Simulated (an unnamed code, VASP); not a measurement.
Two plane-wave programs on Cu

Contents of POSCAR:

```
Cu
1.0
    2.5340966698      0.0000000000      0.0000000000
   -1.2670483349      2.1945920917      0.0000000000
    0.0000000000      0.0000000000      4.1125710000
Cu
2
Direct
    0.6666666667      0.3333333333      0.7500000000
    0.3333333333      0.6666666667      0.2500000000
```

Contents of INCAR.step1:

```
PREC     = Accurate       # precision mode
ENCUT    = 520            # plane-wave cutoff, eV
EDIFF    = 1E-5           # SCF threshold, eV
ISMEAR   = -1             # smearing method
SIGMA    = 0.05           # smearing width, eV
LREAL    = F              # projectors in reciprocal space
LASPH    = T              # aspherical terms in the spheres
NELM     = 120            # most SCF steps
ALGO     = Normal         # electronic algorithm
ISIF     = 2              # what is computed and relaxed
LWAVE    = T              # write WAVECAR
LCHARG   = F              # write CHGCAR
GGA      = PE             # functional
NBANDS   = 18             # bands
GGA_COMPAT= F            
KPAR     = 8
```

File INCAR.step2:

```
PREC     = Accurate       # precision mode
ENCUT    = 520            # plane-wave cutoff, eV
EDIFF    = 1E-6           # SCF threshold, eV
ISMEAR   = -1             # smearing method
SIGMA    = 0.05           # smearing width, eV
LREAL    = F              # projectors in reciprocal space
LASPH    = T              # aspherical terms in the spheres
NELM     = 120            # most SCF steps
ALGO     = Normal         # electronic algorithm
ISIF     = 2              # what is computed and relaxed
LWAVE    = F              # write WAVECAR
LCHARG   = F              # write CHGCAR
METAGGA  = R2SCAN         # meta-GGA
LHFCALC  = T              # exact exchange
AEXX     = 0.25           # exact-exchange fraction
LMIXTAU  = T            
PRECFOCK = Normal       
ISTART   = 1            
NBANDS   = 18             # bands
GGA_COMPAT= F            
KPAR     = 8
```

Contents of KPOINTS:

```
regular mesh
0
Gamma
  7 7 4
```

input.yaml

```yaml
crystal:
  lattice:
    - [2.5340966698, 0.0, 0.0]
    - [-1.2670483349, 2.1945920917, 0.0]
    - [0.0, 0.0, 4.112571]
  atoms:
    - { symbol: Cu, position: [0.6666666667, 0.3333333333, 0.75] }
    - { symbol: Cu, position: [0.3333333333, 0.6666666667, 0.25] }
hamiltonian:
  xc: r2scan0
  pseudopotentials: { kind: paw }
kpoints:
  mp_grid: { grid: [7, 7, 4] }
scf:
  occupations: { method: fermi_dirac, width: 0.05 }
output:
  forces: true
  stress: true
  eigenvalues: true
```

Alike in both runs: task single point; functional r2SCAN0; k mesh 7 × 7 × 4; occupations fermi-dirac, width 0.05 eV; no spin polarisation.

|  | VASP | unnamed code |
| --- | --- | --- |
| version | VASP 6.6.1 | unnamed code |
| potentials or method | VASP PAW PBE potentials, release 64 (Cu) | unnamed-code PAW |
| plane-wave cutoff (eV) | 520 | 500 |
| valence electrons in the cell | 22 | 38 |

|  | VASP | unnamed code | unnamed code less VASP |
| --- | --- | --- | --- |
| gap on the k mesh at the Fermi level (eV) | none | none | - |
| pressure (GPa) | 2.6 | 2.0 | -0.58 |
| traceless stress, the component that is largest in VASP (GPa) | 0.42 | 0.40 | -0.020 |

VASP's potentials were made for PBE, not for r2SCAN0. A gap of «none» marks a metal or a gap that the smearing closes. VASP's potentials hold 22 valence electrons a cell and the unnamed code's 38, so a difference there can come from the potentials and not from the codes.

The k mesh is coarse, so the values compare programs but aren't converged.

How long it took:

- unnamed code: 38 s of wall time on 2 threads of an Intel Xeon at 2.7 GHz, started by `dft run input.yaml --threads 2 --pin off --max-ram 5632MiB --backend cpu --events-out ev --progress --plain --runs-dir out`.

Each time is that of a single run on a host shared with other jobs, which can slow it. A time includes anything else that the run computed. The unnamed code was a development build.
